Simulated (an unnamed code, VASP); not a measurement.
## Two plane-wave programs on HfN

File INCAR:

```
SYSTEM = HfN
ALGO = Normal
EDIFF = 1E-6
ENCUT = 600
GGA = PS
GGA_COMPAT = .False.
ISIF = 2
ISMEAR = 0
LASPH = .True.
LCHARG = .False.
LREAL = .False.
LWAVE = .False.
NBANDS = 14
NELM = 120
PREC = Accurate
SIGMA = 0.15
```

Contents of KPOINTS:

```
k-points
0
Gamma
  18 18 18
  0 0 0
```

Contents of POSCAR:

```
HfN
1.0
    0.0000000000      2.1912300000      2.3267700000
    2.1912300000      0.0000000000      2.3267700000
    2.1912300000      2.1912300000      0.0000000000
Hf N
1 1
Direct
    0.0000000000      0.0000000000      0.0000000000
    0.5000000000      0.5000000000      0.5000000000
```

Input for the unnamed code:

```yaml
crystal:
  lattice:
    - [0.0, 2.19123, 2.32677]
    - [2.19123, 0.0, 2.32677]
    - [2.19123, 2.19123, 0.0]
  atoms:
    - { symbol: Hf, position: [0.0, 0.0, 0.0] }
    - { symbol: "N", position: [0.5, 0.5, 0.5] }
basis:
  ecutwfc: 420
kpoints:
  mp_grid: { grid: [18, 18, 18] }
hamiltonian:
  xc: pbesol
scf:
  occupations: { method: gaussian, width: 0.15 }
output:
  forces: true
  stress: true
  eigenvalues: true
```

Change from the starting cell: strain -0.030 along x and y, +0.030 along z, atoms carried along.

Alike in both runs: task single point; functional PBEsol; k mesh 18 × 18 × 18; occupations gaussian, width 0.15 eV; no spin polarisation.

```csv
,VASP,unnamed code
version,VASP 6.6.1,unnamed code
potentials or method,"VASP PAW PBE potentials, release 64 (Hf_pv, N)","scalar-relativistic, plane waves, PAW"
plane-wave cutoff (eV),600,420
valence electrons in the cell,15,31
```

The unnamed code gave:

```
gap on the k mesh at the Fermi level (eV)                     : none
pressure (GPa)                                                : 8.5
traceless stress, the component that is largest in VASP (GPa) : -21.08
```

What did VASP give for the same quantities?

gap on the k mesh at the Fermi level (eV): none; pressure (GPa): 6.2; traceless stress, the component that is largest in VASP (GPa): -20.96.

VASP's potentials were made for PBE, not for PBEsol. A gap of «none» marks a metal or a gap that the smearing closes. VASP's potentials hold 15 valence electrons a cell and the unnamed code's 31, so a difference there can come from the potentials and not from the codes.

Spin-orbit coupling is off throughout.
